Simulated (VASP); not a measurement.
# BeZn3Se4 (I-42m) in VASP: notebook

Runs on BeZn3Se4. Level: PBE. Tasks: single point, relaxation of cell and atoms.

All numbers are computed with VASP 6.6.1; they aren't measurements. Logs are shortened: lines on timing, memory, paths and dates and some standing lists are left out, and cuts for length are marked.

## Step 1: The cell of the first run

Symmetry: I-42m, No. 121, tetragonal system. The conventional cell has a = 5.476 Å, b = 5.476 Å, c = 10.953 Å, α = 90.00°, β = 90.00°, γ = 90.00°. Be (site symmetry -42m) has 4 Se at 2.37 Å within 3.1 Å. Zn (site symmetry -4) has 4 Se at 2.37 Å within 3.1 Å. Zn (site symmetry -42m) has 4 Se at 2.37 Å within 3.1 Å. Se (site symmetry m) has 1 Be at 2.37 Å and 3 Zn at 2.37 Å within 3.1 Å.

## Step 2: Single point, PBE

The input, INCAR:

```
PREC = Accurate ; ENCUT = 520
EDIFF = 1E-6 ; ISMEAR = 0
SIGMA = 0.1 ; LREAL = False
LASPH = True ; NELM = 60
ALGO = Normal ; ISIF = 2
LWAVE = False ; LCHARG = True
GGA = PE ; LELF = True
LVHAR = True ; NBANDS = 41
```

The input, KPOINTS:

```
regular mesh
0
Gamma
  4 4 4
```

The input, POSCAR:

```
BeZn3Se4
1.0
   -2.7382175300      2.7382175300      5.4764350500
    2.7382175300     -2.7382175300      5.4764350500
    2.7382175300      2.7382175300     -5.4764350500
Be Zn Se
1 3 4
Direct
    0.0000000000      0.0000000000      0.0000000000
    0.7500000000      0.2500000000      0.5000000000
    0.5000000000      0.5000000000      0.0000000000
    0.2500000000      0.7500000000      0.5000000000
    0.8750000000      0.3750000000      0.0000000000
    0.6250000000      0.6250000000      0.5000000000
    0.3750000000      0.8750000000      0.0000000000
    0.1250000000      0.1250000000      0.5000000000
```

Potentials or basis: VASP PAW PBE potentials, release 64 (Be, Zn, Se).

Started as:

```sh
$ cat potpaw_PBE.64/Be/POTCAR potpaw_PBE.64/Zn/POTCAR potpaw_PBE.64/Se/POTCAR > POTCAR
$ mpirun -np 1 vasp_std > vasp.out
```

OUTCAR:

```text
PREC = Accurate
   ENCUT = 520
   EDIFF = 1E-6
   ISMEAR = 0
   LREAL = False
   LASPH = True
   NELM = 60
   ISIF = 2
   GGA = PE

 ion  position               nearest neighbor table
   1  0.000  0.000  0.000-   5 2.37   7 2.37   8 2.37   6 2.37
   2  0.750  0.250  0.500-   5 2.37   6 2.37   8 2.37   7 2.37
   3  0.500  0.500  0.000-   5 2.37   6 2.37   7 2.37   8 2.37
   4  0.250  0.750  0.500-   6 2.37   7 2.37   8 2.37   5 2.37
   5  0.875  0.375  0.000-   1 2.37   3 2.37   4 2.37   2 2.37
   6  0.625  0.625  0.500-   1 2.37   2 2.37   4 2.37   3 2.37
   7  0.375  0.875  0.000-   1 2.37   2 2.37   3 2.37   4 2.37
   8  0.125  0.125  0.500-   2 2.37   3 2.37   4 2.37   1 2.37

  LATTYP: Found a body centered tetragonal cell.
 ALAT       =     5.4764350600
 C/A-ratio  =     1.9999999963

  Lattice vectors:

 A1 = (  -2.7382175300,   2.7382175300,   5.4764350500)
 A2 = (   2.7382175300,  -2.7382175300,   5.4764350500)
 A3 = (   2.7382175300,   2.7382175300,  -5.4764350500)

Analysis of symmetry for initial positions (statically):
=====================================================================
 Subroutine PRICEL returns:
 Original cell was already a primitive cell.

 Routine SETGRP: Setting up the symmetry group for a
 body centered tetragonal supercell.

 Subroutine GETGRP returns: Found  8 space group operations
 (whereof  8 operations were pure point group operations)
 out of a pool of 16 trial point group operations.

The static configuration has the point symmetry D_2d.

Analysis of symmetry for dynamics (positions and initial velocities):
=====================================================================
 Subroutine PRICEL returns:
 Original cell was already a primitive cell.

 Routine SETGRP: Setting up the symmetry group for a
 body centered tetragonal supercell.

 Subroutine GETGRP returns: Found  8 space group operations
 (whereof  8 operations were pure point group operations)
 out of a pool of 16 trial point group operations.

The dynamic configuration has the point symmetry D_2d.

 Subroutine INISYM returns: Found  8 space group operations
 (whereof  8 operations are pure point group operations),
 and found     1 'primitive' translations

----------------------------------------------------------------------------------------

                                     Primitive cell

  volume of cell :     164.2456

  direct lattice vectors                    reciprocal lattice vectors
    -2.738217530  2.738217530  5.476435050     0.000000000  0.182600540  0.091300270
     2.738217530 -2.738217530  5.476435050     0.182600540  0.000000000  0.091300270
     2.738217530  2.738217530 -5.476435050     0.182600540  0.182600540  0.000000000

  length of vectors
     6.707235745  6.707235745  6.707235745     0.204153610  0.204153610  0.258236160

  position of ions in fractional coordinates (direct lattice)
     0.000000000  0.000000000  0.000000000
     0.750000000  0.250000000  0.500000000
     0.500000000  0.500000000  0.000000000
     0.250000000  0.750000000  0.500000000
     0.875000000  0.375000000  0.000000000
     0.625000000  0.625000000  0.500000000
     0.375000000  0.875000000  0.000000000
     0.125000000  0.125000000  0.500000000

  ion indices of the primitive-cell ions
   primitive index   ion index
                 1           1
                 2           2
                 3           3
                 4           4
                 5           5
                 6           6
                 7           7
                 8           8

----------------------------------------------------------------------------------------

 KPOINTS: regular mesh

Automatic generation of k-mesh.
 Grid dimensions read from file:
 generate k-points for:    4    4    4

 Generating k-lattice:

  Cartesian coordinates                     Fractional coordinates (reciprocal lattice)
     0.000000000  0.045650135  0.022825068     0.250000000  0.000000000  0.000000000
     0.045650135  0.000000000  0.022825068     0.000000000  0.250000000  0.000000000
     0.045650135  0.045650135  0.000000000     0.000000000  0.000000000  0.250000000

  Length of vectors
     0.051038403  0.051038403  0.064559040

  Shift w.r.t. Gamma in fractional coordinates (k-lattice)
     0.000000000  0.000000000  0.000000000

 Subroutine IBZKPT returns following result:
 ===========================================

 Found     13 irreducible k-points:

 Following reciprocal coordinates:
            Coordinates               Weight
  0.000000  0.000000  0.000000      1.000000
  0.250000 -0.000000  0.000000      8.000000
  0.500000 -0.000000  0.000000      4.000000
  0.250000  0.250000  0.000000      8.000000
  0.500000  0.250000  0.000000     16.000000
 -0.250000  0.250000  0.000000      4.000000
  0.500000  0.500000  0.000000      2.000000
  0.250000  0.250000  0.250000      2.000000
 -0.250000  0.250000  0.250000      4.000000
  0.500000  0.500000  0.250000      4.000000
 -0.250000  0.500000  0.250000      8.000000
 -0.250000 -0.250000  0.250000      2.000000
  0.500000  0.500000  0.500000      1.000000
   k-points           NKPTS =     13   k-points in BZ     NKDIM =     13   number of bands    NBANDS=     41
   number of dos      NEDOS =    301   number of ions     NIONS =      8
   total plane-waves  NPLWV = 125000
   dimension x,y,z NGX =    50 NGY =   50 NGZ =   50
   dimension x,y,z NGXF=   100 NGYF=  100 NGZF=  100
   ions per type =               1   3   4
   NGX,Y,Z   is equivalent  to a cutoff of  12.39, 12.39, 12.39 a.u.
   NGXF,Y,Z  is equivalent  to a cutoff of  24.79, 24.79, 24.79 a.u.
 SYSTEM =  unknown system
   PREC   = accura    normal or accurate (medium, high low for compatibility)
   ISTART =      0    job   : 0-new  1-cont  2-samecut
   ICHARG =      2    charge: 1-file 2-atom 10-const
   ISPIN  =      1    spin polarized calculation?
   LNONCOLLINEAR =      F non collinear calculations
   LSORBIT =      F    spin-orbit coupling
   LASPH  =      T    aspherical Exc in radial PAW
   ENCUT  =  520.0 eV  38.22 Ry    6.18 a.u.  12.47 12.47 12.47*2*pi/ulx,y,z
   NELM   =     60;   NELMIN=  2; NELMDL= -5     # of ELM steps
   EDIFF  = 0.1E-05   stopping-criterion for ELM
   LREAL  =      F    real-space projection
   EDIFFG = 0.1E-04   stopping-criterion for IOM
   NSW    =      0    number of steps for IOM
   IBRION =     -1    ionic relax: 0-MD 1-quasi-New 2-CG
   NFREE  =      0    steps in history (QN), initial steepest desc. (CG)
   ISIF   =      2    stress and relaxation
   ISYM   =      2    0-nonsym 1-usesym 2-fastsym
   POTIM  = 0.5000    time-step for ionic-motion
   TEBEG  =    0.0;   TEEND  =   0.0 temperature during run
   PSTRESS=    0.0 pullay stress
   NELECT =      62.0000    total number of electrons
   NUPDOWN=      -1.0000    fix difference up-down
   EMIN   =  10.00;   EMAX   =-10.00  energy-range for DOS
   EFERMI =   0.00;   METHOD = LEGACY
   ISMEAR =     0;   SIGMA  =   0.10  broadening in eV -4-tet -1-fermi 0-gaus
   EFERMI_NEDOS =   21; number of points for ismear=-14 and -15
   IALGO  =     38    algorithm
   IMIX   =      4    mixing-type and parameters
     AMIX     =   0.40;   BMIX     =  1.00
     AMIX_MAG =   1.60;   BMIX_MAG =  1.00
  volume/ion in A,a.u.               =      20.53       138.55
  Fermi-wavevector in a.u.,A,eV,Ry     =   1.183153  2.235834 19.046119  1.399850
  Thomas-Fermi vector in A             =   2.319393
   LORBIT       =      0    0 simple, 1 ext, 2 COOP (PROOUT), +10 PAW based schemes
   GGA     = PE    functional components
   LHFCALC =     F    Hartree Fock is set to
   AEXX    =    0.0000 exact exchange contribution
   IVDW    =     0    specifies the selected vdW correction
   LEPSILON=     F    determine dielectric tensor
   LRPA    =     F    only Hartree local field effects (RPA)
 non-spin polarized calculation
 Gauss-broadening in eV      SIGMA  =   0.10
  energy-cutoff  :      520.00
  volume of cell :      164.25
 maximum number of plane-waves:      4452
 NGX is ok and might be reduce to    50

 number of electron      62.0000020 magnetization

 Free energy of the ion-electron system (eV)
  ---------------------------------------------------
  ext. energy  EPLUGINS =         0.00000000
  ---------------------------------------------------
  free energy    TOTEN  =       -26.20559979 eV

  energy without entropy =      -26.20559979  energy(sigma->0) =      -26.20559979

 E-fermi :   2.8157     XC(G=0):  -9.5232

 val. band max:        2.3634292955   @ k =   0.0000   0.0000   0.0000
 cond. band min:       4.4109304815   @ k =   0.0000   0.0000   0.0000
 fundamental gap:      2.0475011859
 Fermi energy:         2.8157136414

 k-point     1 :       0.0000    0.0000    0.0000
  band No.  band energies     occupation
      1     -11.3261      2.00000
      2     -10.0307      2.00000
      3     -10.0221      2.00000
      4     -10.0221      2.00000
      5      -4.4179      2.00000
      6      -4.3902      2.00000
[... 33 lines left out ...]
     40       8.6045      0.00000
     41       8.6046      0.00000

 k-point     2 :       0.2500   -0.0000    0.0000
  band No.  band energies     occupation
      1     -11.1300      2.00000
      2     -10.1771      2.00000
      3     -10.0876      2.00000
      4     -10.0767      2.00000
      5      -4.4115      2.00000
      6      -4.4005      2.00000
[... 33 lines left out ...]
     40       8.5805      0.00000
     41       9.0669      0.00000

 k-point     3 :       0.5000   -0.0000    0.0000
  band No.  band energies     occupation
      1     -10.6739      2.00000
      2     -10.6134      2.00000
      3     -10.1344      2.00000
      4     -10.1254      2.00000
      5      -4.3982      2.00000
      6      -4.3873      2.00000
[... 391 lines left out ...]
      2     -10.2579      2.00000
      3     -10.0264      2.00000
      4     -10.0264      2.00000
      5      -4.4278      2.00000
      6      -4.4181      2.00000
[... 33 lines left out ...]
     40       8.5441      0.00000
     41       8.5441      0.00000

 k-point    13 :       0.5000    0.5000    0.5000
  band No.  band energies     occupation
      1     -10.7837      2.00000
      2     -10.7075      2.00000
      3     -10.0306      2.00000
      4     -10.0306      2.00000
      5      -4.4524      2.00000
      6      -4.4106      2.00000
[... 33 lines left out ...]
     40       9.8214      0.00000
     41       9.8214      0.00000

------------------------ aborting loop because EDIFF is reached ----------------------------------------

  FORCE on cell =-STRESS in cart. coord.  units (eV):
  Direction    XX          YY          ZZ          XY          YZ          ZX
  --------------------------------------------------------------------------------------
  -------------------------------------------------------------------------------------
  Total        6.0747842      6.0747842      6.0667365      0.0000000     -0.0000000      0.0000000
  in kB       59.2580844     59.2580844     59.1795817      0.0000000     -0.0000000      0.0000000
  external PRESSURE =      59.2319168 kB  Pullay stress =       0.0000000 kB

 VOLUME and BASIS-vectors are now :
 -----------------------------------------------------------------------------
  energy-cutoff  :      520.00
  volume of cell :      164.25
      direct lattice vectors                 reciprocal lattice vectors
    -2.738217530  2.738217530  5.476435050     0.000000000  0.182600540  0.091300270
     2.738217530 -2.738217530  5.476435050     0.182600540  0.000000000  0.091300270
     2.738217530  2.738217530 -5.476435050     0.182600540  0.182600540  0.000000000

 POSITION                                       TOTAL-FORCE (eV/Angst)
 -----------------------------------------------------------------------------------
      0.00000      0.00000      0.00000         0.000000     -0.000000      0.000000
      0.00000      2.73822      2.73822         0.000000     -0.000000      0.000000
      0.00000      0.00000      5.47644         0.000000     -0.000000      0.000000
      2.73822      0.00000      2.73822         0.000000     -0.000000      0.000000
     -1.36911      1.36911      6.84554        -0.888564      0.888564     -0.867994
      1.36911      1.36911      4.10733         0.888564      0.888564      0.867994
      1.36911     -1.36911      6.84554         0.888564     -0.888564     -0.867994
      1.36911      1.36911     -1.36911        -0.888564     -0.888564      0.867994
 -----------------------------------------------------------------------------------
    total drift:                               -0.000011     -0.000011      0.000001

  FREE ENERGIE OF THE ION-ELECTRON SYSTEM (eV)
  ---------------------------------------------------
  free  energy   TOTEN  =       -26.2055997906 eV

  energy  without entropy=      -26.2055997906  energy(sigma->0) =      -26.20559979
```

Run time: 1.9 min. Hardware: 1 thread of Intel Xeon Platinum 8488C (Sapphire Rapids), shared host; peak memory 0.38 GiB.

Results:

```yaml
Free_energy: -26.2056 eV
Pressure: 5.9 GPa
Largest_force: 1.527 eV/Å
Band_gap_on_the_k_mesh: 2.05 eV
```

Forces on the atoms (eV/Å):
```
Be   0.000  0.000  0.000
Zn   0.000  0.000  0.000
Zn   0.000  0.000  0.000
Zn   0.000  0.000  0.000
Se  -0.889  0.889 -0.868
Se   0.889  0.889  0.868
Se   0.889 -0.889 -0.868
Se  -0.889 -0.889  0.868
```

Caveat: the cell stands under pressure; forces of over 1 eV/Å act on the atoms, so gaps and moduli don't describe the material at rest.

## Step 3: Single point, PBE

This run uses another cell than the first one, of 21.77 Å³/atom.

The input, INCAR:

```
SYSTEM = BeZn3Se4
PREC = Accurate
ENCUT = 520
EDIFF = 1E-6
ISMEAR = 0
SIGMA = 0.1
LREAL = .False.
LASPH = .True.
NELM = 100
ALGO = Normal
ISIF = 2
LWAVE = .False.
LCHARG = .True.
GGA = PE
LELF = .True.
LVHAR = .True.
NBANDS = 41
```

The input, KPOINTS:

```
Automatic mesh
0
Gamma
  4 4 4
  0 0 0
```

The input, POSCAR:

```
BeZn3Se4
1.0
   -2.7937823871      2.7937823871      5.5792229214
    2.7937823871     -2.7937823871      5.5792229214
    2.7937823871      2.7937823871     -5.5792229214
Be Zn Se
1 3 4
Direct
    0.0000000000      0.0000000000      0.0000000000
    0.7500000000      0.2500000000      0.5000000000
    0.5000000000      0.5000000000      0.0000000000
    0.2500000000      0.7500000000      0.5000000000
    0.8851763235      0.3512486186      0.0000000000
    0.6487513814      0.6487513814      0.5339277049
    0.3512486186      0.8851763235      0.0000000000
    0.1148236765      0.1148236765      0.4660722951
```

Potentials or basis: VASP PAW PBE potentials, release 64 (Be, Zn, Se).

Started as:

```sh
$ cat potpaw_PBE.64/Be/POTCAR potpaw_PBE.64/Zn/POTCAR potpaw_PBE.64/Se/POTCAR > POTCAR
$ mpirun -np 1 vasp_std > vasp.out
```

Run time: 2.2 min. Hardware: 1 thread of Intel Xeon Platinum 8488C (Sapphire Rapids), shared host; peak memory 0.42 GiB.

The run converged. Its results:

| Quantity | Value |
| --- | --- |
| Free energy | -26.8632 eV |
| Pressure | 0.4 GPa |
| Largest force | 0.042 eV/Å |
| Band gap on the k mesh | 1.75 eV |

Forces in eV/Å, atoms in the order of the input:
```
Be   0.000  0.000  0.000
Zn   0.000  0.000  0.000
Zn   0.000  0.000  0.000
Zn   0.000  0.000  0.000
Se  -0.015  0.015 -0.036
Se   0.015  0.015  0.036
Se   0.015 -0.015 -0.036
Se  -0.015 -0.015  0.036
```

Levels at points of the mesh, in eV from the valence-band top:
```tsv
k point	band 27	band 28	band 29	band 30	band 31	band 32	band 33	band 34	band 35	band 36
(0.00, 0.00, 0.00)	-2.07	-2.07	-0.06	0.00	0.00	1.75	2.94	3.38	5.40	5.40
(0.50, 0.00, 0.00)	-1.77	-1.60	-1.55	-0.99	-0.79	3.94	4.36	4.78	4.88	4.88
(0.50, 0.50, 0.00)	-1.05	-0.94	-0.82	-0.71	-0.57	2.62	2.75	4.36	4.50	5.76
(0.50, 0.50, 0.50)	-2.03	-1.38	-1.38	-1.10	-1.10	3.02	3.02	3.23	3.35	3.82
```

[end of part 1 of 2]
